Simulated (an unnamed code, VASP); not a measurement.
**BP: VASP beside the unnamed code**

The input INCAR:

```
PREC = Accurate ; ENCUT = 420
EDIFF = 1E-8 ; ISMEAR = -1
SIGMA = 0.05 ; LREAL = False
LASPH = True ; NELM = 120
ALGO = Normal ; ISIF = 2
LWAVE = False ; LCHARG = False
GGA = PE ; LEFG = True
NBANDS = 11 ; GGA_COMPAT = False
```

Contents of KPOINTS:

```
regular mesh
0
Gamma
  15 15 15
```

The input POSCAR:

```
BP
1.0
    0.0000000000      2.2690000000      2.2690000000
    2.2690000000      0.0000000000      2.2690000000
    2.2690000000      2.2690000000      0.0000000000
B P
1 1
Direct
    0.0000000000      0.0000000000      0.0000000000
    0.7764433671      0.7764433671      0.7235566329
```

Input for the unnamed code:

```yaml
crystal:
  lattice:
    - [0.0, 2.269, 2.269]
    - [2.269, 0.0, 2.269]
    - [2.269, 2.269, 0.0]
  atoms:
    - { symbol: B, position: [0.0, 0.0, 0.0] }
    - { symbol: P, position: [0.7764433671, 0.7764433671, 0.7235566329] }
kpoints:
  mp_grid: { grid: [15, 15, 15] }
scf:
  occupations: { method: fermi_dirac, width: 0.05 }
hamiltonian:
  xc: pbe
  pseudopotentials: { kind: paw }
output:
  forces: true
  stress: true
  eigenvalues: true
  efg: { contact_densities: true }
```

Alike in both runs: task electric field gradients; functional PBE; k mesh 15 × 15 × 15; occupations fermi-dirac, width 0.05 eV; no spin polarisation.

|  | VASP | unnamed code |
| --- | --- | --- |
| version | VASP 6.6.1 | unnamed code |
| potentials or method | VASP PAW PBE potentials, release 64 (B, P) | PAW with the unnamed code's default frozen-core files, scalar-relativistic |
| plane-wave cutoff (eV) | 420 | 420 |
| valence electrons in the cell | 8 | 8 |

VASP gave:

```
rms of the force components (eV/Å)                   : 1.295
size of Vzz on the site where it differs most (V/Å²) : 16.6
```

Task: Estimate the unnamed code's values.

Result: rms of the force components (eV/Å): 1.299; size of Vzz on the site where it differs most (V/Å²): 15.1.

Atom by atom the forces differ by 0.004 eV/Å (rms over components).
